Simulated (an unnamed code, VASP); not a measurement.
SnH: VASP beside the unnamed code

The input POSCAR:

```
SnH
1.0
    4.6586366863      0.0000000000      0.0000000000
   -2.3293183432      4.0344977173      0.0000000000
    0.0000000000      0.0000000000     32.3669333360
Sn H
2 2
Direct
    0.3333333333      0.6666666667      0.3217239091
    0.6666666667      0.3333333333      0.2961906703
    0.3333333333      0.6666666667      0.3749236694
    0.6666666667      0.3333333333      0.2429909100
```

Contents of INCAR.step1:

```
SYSTEM = SnH
PREC     = Accurate       ! precision mode
ENCUT    = 520            ! plane-wave cutoff, eV
ISMEAR   = 0              ! smearing method
SIGMA    = 0.01           ! smearing width, eV
LREAL    = .FALSE.        ! projectors in reciprocal space
LASPH    = .TRUE.         ! aspherical terms in the spheres
NELM     = 100            ! most SCF steps
LDIPOL   = .TRUE.       
IDIPOL   = 3            
DIPOL    = 0.5 0.5 0.309
NBANDS   = 23             ! bands
GGA      = PE             ! functional
ALGO     = Normal         ! electronic algorithm
EDIFF    = 1E-4           ! SCF threshold, eV
LWAVE    = .TRUE.         ! write WAVECAR
LCHARG   = .FALSE.        ! write CHGCAR
```

The input INCAR.step2:

```
SYSTEM = SnH
PREC     = Accurate       ! precision mode
ENCUT    = 520            ! plane-wave cutoff, eV
EDIFF    = 1E-7           ! SCF threshold, eV
ISMEAR   = 0              ! smearing method
SIGMA    = 0.01           ! smearing width, eV
LREAL    = .FALSE.        ! projectors in reciprocal space
LASPH    = .TRUE.         ! aspherical terms in the spheres
NELM     = 100            ! most SCF steps
ALGO     = Normal         ! electronic algorithm
ISIF     = 2              ! what is computed and relaxed
LWAVE    = .FALSE.        ! write WAVECAR
LCHARG   = .FALSE.        ! write CHGCAR
LDIPOL   = .TRUE.       
IDIPOL   = 3            
DIPOL    = 0.5 0.5 0.309
METAGGA  = R2SCAN         ! meta-GGA
LMIXTAU  = .TRUE.       
NBANDS   = 23             ! bands
ISTART   = 1
```

KPOINTS

```
Automatic mesh
0
G
  6 6 1
  0 0 0
```

Input for the unnamed code:

```yaml
crystal:
  lattice:
    - [4.6586366863, 0.0, 0.0]
    - [-2.3293183432, 4.0344977173, 0.0]
    - [0.0, 0.0, 32.366933336]
  atoms:
    - { symbol: Sn, position: [0.3333333333, 0.6666666667, 0.3217239091] }
    - { symbol: Sn, position: [0.6666666667, 0.3333333333, 0.2961906703] }
    - { symbol: H, position: [0.3333333333, 0.6666666667, 0.3749236694] }
    - { symbol: H, position: [0.6666666667, 0.3333333333, 0.24299091] }
  periodic: [true, true, false]
kpoints:
  mp_grid: { grid: [6, 6, 1] }
  band_path:
    path: [[0.0, 0.0, 0.0], [0.5, 0.0, 0.0], [0.3333333333, 0.3333333333, 0.0]]
    npoints: 1
hamiltonian:
  xc: r2scan
scf:
  occupations: { method: fixed }
  n_extra_bands: 5
output:
  forces: true
  stress: true
  eigenvalues: true
```

Alike in both runs: task single point; functional r2SCAN; k mesh 6 × 6 × 1; no spin polarisation.

|  | VASP | unnamed code |
| --- | --- | --- |
| version | VASP 6.6.1 | unnamed code |
| potentials or method | VASP PAW PBE potentials, release 64 (Sn_d, H) | plane waves, PAW |
| plane-wave cutoff (eV) | 520 | 500 |
| occupations | gaussian, width 0.01 eV | fixed |
| valence electrons in the cell | 30 | 30 |

```csv
,VASP,unnamed code,unnamed code less VASP
gap on the k mesh at the Fermi level (eV),0.82,0.82,+0.001
rms of the force components (eV/Å),0.003,0.001,-0.0020
```

VASP's potentials were made for PBE, not for r2SCAN. Atom by atom the forces differ by 0.003 eV/Å (rms over components).

Time and hardware:

|  | VASP | unnamed code |
| --- | --- | --- |
| wall time | not given | 19 s |
| run on | 1 core | 2 threads |
| processor | Intel Xeon Platinum 8259CL (Skylake/Cascade Lake) | Arm Neoverse V1 |
| launch command | `mpirun -np 1 vasp_std > vasp.out` | `dft run input.yaml --threads 2 --pin off --max-ram 2764MiB --backend cpu --events-out ev --progress --plain --runs-dir out` |

Each time is that of a single run on a shared host, so it is rough. A run may also have computed things that aren't shown. The unnamed code was a development build. These times show the scale of the cost.
